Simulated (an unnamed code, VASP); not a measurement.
## Cu in VASP and in the unnamed code

The input INCAR:

```
ALGO = Fast
EDIFF = 1E-7
ENCUT = 520
GGA = PS
ISIF = 2
ISMEAR = 0
LASPH = True
LCHARG = False
LREAL = False
LWAVE = False
NBANDS = 18
NELM = 100
PREC = Accurate
SIGMA = 0.15
```

KPOINTS

```
k-points
0
Gamma
  22 22 20
```

Contents of POSCAR:

```
Cu
1.0
    1.2058562404     -4.0914501809      0.0000000000
    1.2058562404      4.0914501809      0.0000000000
    0.0000000000      0.0000000000      2.5498101083
Cu
2
Direct
    0.1338543804      0.8661456196      0.2500000000
    0.8661456196      0.1338543804      0.7500000000
```

Input for the unnamed code:

```yaml
crystal:
  lattice:
    - [1.2058562404, -4.0914501809, 0.0]
    - [1.2058562404, 4.0914501809, 0.0]
    - [0.0, 0.0, 2.5498101083]
  atoms:
    - { symbol: Cu, position: [0.1338543804, 0.8661456196, 0.25] }
    - { symbol: Cu, position: [0.8661456196, 0.1338543804, 0.75] }
basis:
  ecutwfc: 520.0
kpoints:
  mp_grid: { grid: [22, 22, 20] }
hamiltonian:
  xc: pbesol
  pseudopotentials: { kind: paw, paw: { folder: soft_1 } }
scf:
  occupations: { method: gaussian, width: 0.15 }
output:
  forces: true
  stress: true
  eigenvalues: true
```

Change from the starting cell: volume 12.580 Å^3 an atom, stretch along a over the lengths across it, relative to the relaxed cell 0.9607.

Alike in both runs: task single point; functional PBEsol; k mesh 22 × 22 × 20; occupations gaussian, width 0.15 eV; no spin polarisation.

```csv
,VASP,unnamed code
version,VASP 6.6.1,unnamed code
potentials or method,"VASP PAW PBE potentials, release 64 (Cu)","scalar-relativistic, plane waves, PAW"
plane-wave cutoff (eV),520,520
valence electrons in the cell,22,38
```

```tsv
	VASP	unnamed code	unnamed code less VASP
gap on the k mesh at the Fermi level (eV)	none	none	-
pressure (GPa)	-6.8	-7.6	-0.82
traceless stress, the component that is largest in VASP (GPa)	6.40	6.48	+0.080
rms of the force components (eV/Å)	0.005	0.003	-0.0022
```

VASP's potentials were made for PBE, not for PBEsol, and the unnamed code warns of the same on its side. Atom by atom the forces differ by 0.002 eV/Å (rms over components). A gap of «none» marks a metal or a gap that the smearing closes. VASP's potentials hold 22 valence electrons a cell and the unnamed code's 38, so a difference there can come from the potentials and not from the codes.

Cost of the runs:

- unnamed code: 58 s of wall time on 2 threads of an Arm Neoverse N1, started by `dft run input.yaml --threads 2 --pin off --max-ram 4096MiB --backend cpu --events-out ev --progress --plain --runs-dir out`.

Each run was timed once on a shared host, so it is rough. A run may also have computed things that aren't shown. The unnamed code was a development build. These times show the scale of the cost.
